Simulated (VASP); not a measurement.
# Be6Ge (Pm-3m) in VASP: a series of runs

The runs below take Be6Ge through single point, relaxation of cell and atoms, with PBE.

Program: VASP 6.6.1. These are calculated values, not measurements. Logs are shortened: lines on timing, memory, paths and dates and some standing lists are left out, and cuts for length are marked.

## 1. The cell of the first run

The structure is cubic, space group Pm-3m (No. 221). The conventional cell has a = 4.899 Å, b = 4.899 Å, c = 4.899 Å, α = 90.00°, β = 90.00°, γ = 90.00°. Within 2.6 Å of Be (site symmetry 4mm) lie 5 Be at 1.94 to 2.09 Å. Within 4.7 Å of Ge (site symmetry m-3m) lie 24 Be at 3.60 Å.

The cell was generated, and may not be a known phase.

## 2. Single point, PBE

Contents of INCAR:

```
ALGO = Normal
EDIFF = 1E-6
ENCUT = 600
GGA = PE
GGA_COMPAT = F
ISIF = 2
ISMEAR = 0
LASPH = T
LCHARG = T
LELF = T
LREAL = F
LVHAR = T
LWAVE = F
NBANDS = 22
NELM = 120
PREC = Accurate
SIGMA = 0.1
```

Contents of KPOINTS:

```
k-points
0
Gamma
  4 4 4
```

Contents of POSCAR:

```
Be6Ge
1.0
    4.8987889500      0.0000000000      0.0000000000
    0.0000000000      4.8987889500      0.0000000000
    0.0000000000      0.0000000000      4.8987889500
Be Ge
6 1
Direct
    0.8023325607      0.5000000000      0.5000000000
    0.1976674393      0.5000000000      0.5000000000
    0.5000000000      0.5000000000      0.8023325607
    0.5000000000      0.5000000000      0.1976674393
    0.5000000000      0.1976674393      0.5000000000
    0.5000000000      0.8023325607      0.5000000000
    0.0000000000      0.0000000000      0.0000000000
```

Potentials or basis: VASP PAW PBE potentials, release 64 (Be, Ge_d).

Run with:

```sh
$ cat potpaw_PBE.64/Be/POTCAR potpaw_PBE.64/Ge_d/POTCAR > POTCAR
$ mpirun -np 1 vasp_std > vasp.out
```

OUTCAR:

```text
EDIFF = 1E-6
   ENCUT = 600
   GGA = PE
   ISIF = 2
   ISMEAR = 0
   LASPH = T
   LREAL = F
   NELM = 120
   PREC = Accurate

 ion  position               nearest neighbor table
   1  0.802  0.500  0.500-   2 1.94   3 2.09   4 2.09   5 2.09   6 2.09
   2  0.198  0.500  0.500-   1 1.94   3 2.09   4 2.09   5 2.09   6 2.09
   3  0.500  0.500  0.802-   4 1.94   2 2.09   1 2.09   5 2.09   6 2.09
   4  0.500  0.500  0.198-   3 1.94   2 2.09   1 2.09   5 2.09   6 2.09
   5  0.500  0.198  0.500-   6 1.94   2 2.09   3 2.09   4 2.09   1 2.09
   6  0.500  0.802  0.500-   5 1.94   2 2.09   3 2.09   4 2.09   1 2.09
   7  0.000  0.000  0.000-

  LATTYP: Found a simple cubic cell.
 ALAT       =     4.8987889500

  Lattice vectors:

 A1 = (   4.8987889500,   0.0000000000,   0.0000000000)
 A2 = (   0.0000000000,   4.8987889500,   0.0000000000)
 A3 = (   0.0000000000,   0.0000000000,   4.8987889500)

Analysis of symmetry for initial positions (statically):
=====================================================================
 Subroutine PRICEL returns:
 Original cell was already a primitive cell.

 Routine SETGRP: Setting up the symmetry group for a
 simple cubic supercell.

 Subroutine GETGRP returns: Found 48 space group operations
 (whereof 48 operations were pure point group operations)
 out of a pool of 48 trial point group operations.

The static configuration has the point symmetry O_h .

Analysis of symmetry for dynamics (positions and initial velocities):
=====================================================================
 Subroutine PRICEL returns:
 Original cell was already a primitive cell.

 Routine SETGRP: Setting up the symmetry group for a
 simple cubic supercell.

 Subroutine GETGRP returns: Found 48 space group operations
 (whereof 48 operations were pure point group operations)
 out of a pool of 48 trial point group operations.

The dynamic configuration has the point symmetry O_h .

 Subroutine INISYM returns: Found 48 space group operations
 (whereof 48 operations are pure point group operations),
 and found     1 'primitive' translations

----------------------------------------------------------------------------------------

                                     Primitive cell

  volume of cell :     117.5618

  direct lattice vectors                    reciprocal lattice vectors
     4.898788950  0.000000000  0.000000000     0.204132085  0.000000000  0.000000000
     0.000000000  4.898788950  0.000000000     0.000000000  0.204132085  0.000000000
     0.000000000  0.000000000  4.898788950     0.000000000  0.000000000  0.204132085

  length of vectors
     4.898788950  4.898788950  4.898788950     0.204132085  0.204132085  0.204132085

  position of ions in fractional coordinates (direct lattice)
     0.802332561  0.500000000  0.500000000
     0.197667439  0.500000000  0.500000000
     0.500000000  0.500000000  0.802332561
     0.500000000  0.500000000  0.197667439
     0.500000000  0.197667439  0.500000000
     0.500000000  0.802332561  0.500000000
     0.000000000  0.000000000  0.000000000

  ion indices of the primitive-cell ions
   primitive index   ion index
                 1           1
                 2           2
                 3           3
                 4           4
                 5           5
                 6           6
                 7           7

----------------------------------------------------------------------------------------

 KPOINTS: k-points

Automatic generation of k-mesh.
 Grid dimensions read from file:
 generate k-points for:    4    4    4

 Generating k-lattice:

  Cartesian coordinates                     Fractional coordinates (reciprocal lattice)
     0.051033021  0.000000000  0.000000000     0.250000000  0.000000000  0.000000000
     0.000000000  0.051033021  0.000000000     0.000000000  0.250000000  0.000000000
     0.000000000  0.000000000  0.051033021     0.000000000  0.000000000  0.250000000

  Length of vectors
     0.051033021  0.051033021  0.051033021

  Shift w.r.t. Gamma in fractional coordinates (k-lattice)
     0.000000000  0.000000000  0.000000000

 Subroutine IBZKPT returns following result:
 ===========================================

 Found     10 irreducible k-points:

 Following reciprocal coordinates:
            Coordinates               Weight
  0.000000  0.000000  0.000000      1.000000
  0.250000  0.000000  0.000000      6.000000
  0.500000  0.000000  0.000000      3.000000
  0.250000  0.250000  0.000000     12.000000
  0.500000  0.250000  0.000000     12.000000
  0.500000  0.500000  0.000000      3.000000
  0.250000  0.250000  0.250000      8.000000
  0.500000  0.250000  0.250000     12.000000
  0.500000  0.500000  0.250000      6.000000
  0.500000  0.500000  0.500000      1.000000
   k-points           NKPTS =     10   k-points in BZ     NKDIM =     10   number of bands    NBANDS=     22
   number of dos      NEDOS =    301   number of ions     NIONS =      7
   total plane-waves  NPLWV =  64000
   dimension x,y,z NGX =    40 NGY =   40 NGZ =   40
   dimension x,y,z NGXF=    80 NGYF=   80 NGZF=   80
   ions per type =               6   1
   NGX,Y,Z   is equivalent  to a cutoff of  13.57, 13.57, 13.57 a.u.
   NGXF,Y,Z  is equivalent  to a cutoff of  27.15, 27.15, 27.15 a.u.
 SYSTEM =  unknown system
   PREC   = accura    normal or accurate (medium, high low for compatibility)
   ISTART =      0    job   : 0-new  1-cont  2-samecut
   ICHARG =      2    charge: 1-file 2-atom 10-const
   ISPIN  =      1    spin polarized calculation?
   LNONCOLLINEAR =      F non collinear calculations
   LSORBIT =      F    spin-orbit coupling
   LASPH  =      T    aspherical Exc in radial PAW
   ENCUT  =  600.0 eV  44.10 Ry    6.64 a.u.   9.78  9.78  9.78*2*pi/ulx,y,z
   NELM   =    120;   NELMIN=  2; NELMDL= -5     # of ELM steps
   EDIFF  = 0.1E-05   stopping-criterion for ELM
   LREAL  =      F    real-space projection
   EDIFFG = 0.1E-04   stopping-criterion for IOM
   NSW    =      0    number of steps for IOM
   IBRION =     -1    ionic relax: 0-MD 1-quasi-New 2-CG
   NFREE  =      0    steps in history (QN), initial steepest desc. (CG)
   ISIF   =      2    stress and relaxation
   ISYM   =      2    0-nonsym 1-usesym 2-fastsym
   POTIM  = 0.5000    time-step for ionic-motion
   TEBEG  =    0.0;   TEEND  =   0.0 temperature during run
   PSTRESS=    0.0 pullay stress
   NELECT =      26.0000    total number of electrons
   NUPDOWN=      -1.0000    fix difference up-down
   EMIN   =  10.00;   EMAX   =-10.00  energy-range for DOS
   EFERMI =   0.00;   METHOD = LEGACY
   ISMEAR =     0;   SIGMA  =   0.10  broadening in eV -4-tet -1-fermi 0-gaus
   EFERMI_NEDOS =   21; number of points for ismear=-14 and -15
   IALGO  =     38    algorithm
   IMIX   =      4    mixing-type and parameters
     AMIX     =   0.40;   BMIX     =  1.00
     AMIX_MAG =   1.60;   BMIX_MAG =  1.00
  volume/ion in A,a.u.               =      16.79       113.34
  Fermi-wavevector in a.u.,A,eV,Ry     =   0.990020  1.870866 13.335604  0.980139
  Thomas-Fermi vector in A             =   2.121660
   LORBIT       =      0    0 simple, 1 ext, 2 COOP (PROOUT), +10 PAW based schemes
   GGA     = PE    functional components
   LHFCALC =     F    Hartree Fock is set to
   AEXX    =    0.0000 exact exchange contribution
   IVDW    =     0    specifies the selected vdW correction
   LEPSILON=     F    determine dielectric tensor
   LRPA    =     F    only Hartree local field effects (RPA)
 non-spin polarized calculation
 Gauss-broadening in eV      SIGMA  =   0.10
  energy-cutoff  :      600.00
  volume of cell :      117.56
 maximum number of plane-waves:      3952
 NGX is ok and might be reduce to    40
   NGX = 19   NGY = 19   NGZ = 19

 number of electron      26.0000014 magnetization

 Free energy of the ion-electron system (eV)
  ---------------------------------------------------
  ext. energy  EPLUGINS =         0.00000000
  ---------------------------------------------------
  free energy    TOTEN  =       -17.25492177 eV

  energy without entropy =      -17.22139116  energy(sigma->0) =      -17.23815646

 E-fermi :   2.0446     XC(G=0):  -8.5519

 val. band max:        1.8255558476   @ k =   0.2500   0.0000   0.0000
 cond. band min:       2.0775629162   @ k =   0.5000   0.2500   0.2500
 fundamental gap:      0.2520070685
 Fermi energy:         2.0445605028

 k-point     1 :       0.0000    0.0000    0.0000
  band No.  band energies     occupation
      1     -23.5127      2.00000
      2     -23.5127      2.00000
      3     -23.5113      2.00000
      4     -23.5113      2.00000
      5     -23.5113      2.00000
      6      -6.7778      2.00000
[... 14 lines left out ...]
     21       5.9257      0.00000
     22       5.9257      0.00000

 k-point     2 :       0.2500    0.0000    0.0000
  band No.  band energies     occupation
      1     -23.5127      2.00000
      2     -23.5126      2.00000
      3     -23.5114      2.00000
      4     -23.5114      2.00000
      5     -23.5113      2.00000
      6      -6.5339      2.00000
[... 14 lines left out ...]
     21       7.0166      0.00000
     22       7.0166      0.00000

 k-point     3 :       0.5000    0.0000    0.0000
  band No.  band energies     occupation
      1     -23.5127      2.00000
      2     -23.5125      2.00000
      3     -23.5114      2.00000
      4     -23.5114      2.00000
      5     -23.5113      2.00000
      6      -6.0455      2.00000
[... 14 lines left out ...]
     21       7.2484      0.00000
     22       7.2484      0.00000
[... 126 lines left out ...]
 k-point     9 :       0.5000    0.5000    0.2500
  band No.  band energies     occupation
      1     -23.5124      2.00000
      2     -23.5123      2.00000
      3     -23.5115      2.00000
      4     -23.5115      2.00000
      5     -23.5115      2.00000
      6      -5.6289      2.00000
[... 14 lines left out ...]
     21       8.2056      0.00000
     22       8.9097      0.00000

 k-point    10 :       0.5000    0.5000    0.5000
  band No.  band energies     occupation
      1     -23.5123      2.00000
      2     -23.5123      2.00000
      3     -23.5115      2.00000
      4     -23.5115      2.00000
      5     -23.5115      2.00000
      6      -5.5157      2.00000
[... 14 lines left out ...]
     21       9.6263      0.00000
     22       9.6263      0.00000

------------------------ aborting loop because EDIFF is reached ----------------------------------------

  FORCE on cell =-STRESS in cart. coord.  units (eV):
  Direction    XX          YY          ZZ          XY          YZ          ZX
  --------------------------------------------------------------------------------------
  -------------------------------------------------------------------------------------
  Total        0.0385058      0.0385058      0.0385058     -0.0000000      0.0000000     -0.0000000
  in kB        0.5247725      0.5247725      0.5247725     -0.0000000      0.0000000     -0.0000000
  external PRESSURE =       0.5247725 kB  Pullay stress =       0.0000000 kB

 VOLUME and BASIS-vectors are now :
 -----------------------------------------------------------------------------
  energy-cutoff  :      600.00
  volume of cell :      117.56
      direct lattice vectors                 reciprocal lattice vectors
     4.898788950  0.000000000  0.000000000     0.204132085  0.000000000  0.000000000
     0.000000000  4.898788950  0.000000000     0.000000000  0.204132085  0.000000000
     0.000000000  0.000000000  4.898788950     0.000000000  0.000000000  0.204132085

 POSITION                                       TOTAL-FORCE (eV/Angst)
 -----------------------------------------------------------------------------------
      3.93046      2.44939      2.44939         0.038297      0.000000     -0.000000
      0.96833      2.44939      2.44939        -0.038297     -0.000000      0.000000
      2.44939      2.44939      3.93046         0.000000      0.000000      0.038297
      2.44939      2.44939      0.96833        -0.000000     -0.000000     -0.038297
      2.44939      0.96833      2.44939         0.000000     -0.038297      0.000000
      2.44939      3.93046      2.44939        -0.000000      0.038297     -0.000000
      0.00000      0.00000      0.00000         0.000000      0.000000     -0.000000
 -----------------------------------------------------------------------------------
    total drift:                               -0.000000      0.000000     -0.000000

  FREE ENERGIE OF THE ION-ELECTRON SYSTEM (eV)
  ---------------------------------------------------
  free  energy   TOTEN  =       -17.2549217666 eV

  energy  without entropy=      -17.2213911574  energy(sigma->0) =      -17.23815646
```

Run time: 45 s. Hardware: 1 thread of Intel Xeon 8481C, shared host; peak memory 0.24 GiB.

Results:

```
Free energy            : -17.2549 eV
Pressure               : 0.1 GPa
Largest force          : 0.038 eV/Å
Band gap on the k mesh : zero (bands 13 and 14 overlap by 1.09 eV)
```

Forces on the atoms (eV/Å):
```
Be   0.038  0.000  0.000
Be  -0.038  0.000  0.000
Be   0.000  0.000  0.038
Be   0.000  0.000 -0.038
Be   0.000 -0.038  0.000
Be   0.000  0.038  0.000
Ge   0.000  0.000  0.000
```

[end of part 1 of 2]

The gap in the log of VASP goes by the Fermi energy; the results here count the filled bands.